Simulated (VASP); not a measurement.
**AcAs: single point with PBEsol**

The system is AcAs.

```
CELL_PARAMETERS angstrom
0.00000 3.52635 3.52635
3.52635 0.00000 3.52635
3.52635 3.52635 0.00000
ATOMIC_POSITIONS crystal
Ac 0.00000 0.00000 0.00000
As 0.25000 0.25000 0.25000
```

```json
{
 "Program": "VASP 6.6.1",
 "Task": "single point",
 "Functional": "PBEsol",
 "Potentials or basis": "VASP PAW PBE potentials, release 64 (Ac, As)",
 "Cutoff": "500 eV",
 "k mesh": "8 × 8 × 8",
 "Occupations": "gaussian, width 0.05 eV",
 "Spin": "no spin polarisation"
}
```

The pressure is -1.4 GPa and the band gap on the k mesh is 0.98 eV (least direct gap 1.39 eV).

Levels at points of the mesh, in eV from the valence-band top:
```
           k point  band 5  band 6  band 7  band 8  band 9  band 10  band 11  band 12
(0.00, 0.00, 0.00)   -9.12   -1.15   -1.15   -1.15    0.98     3.15     3.15     4.66
(0.50, 0.00, 0.00)   -8.53   -1.33   -0.78   -0.78    2.85     3.23     3.45     3.45
(0.50, 0.50, 0.00)   -8.32   -2.04   -0.02   -0.02    1.45     2.90     4.26     4.26
```

Run time: 72 s on 1 thread of Intel Xeon 8259CL (shared host), peak memory 0.23 GiB.

Caveat: the PAW data sets were made with another functional, which shifts forces and pressure a little; spin-orbit coupling is left out, which moves the levels of the heavy elements. A k mesh can miss the band edges.
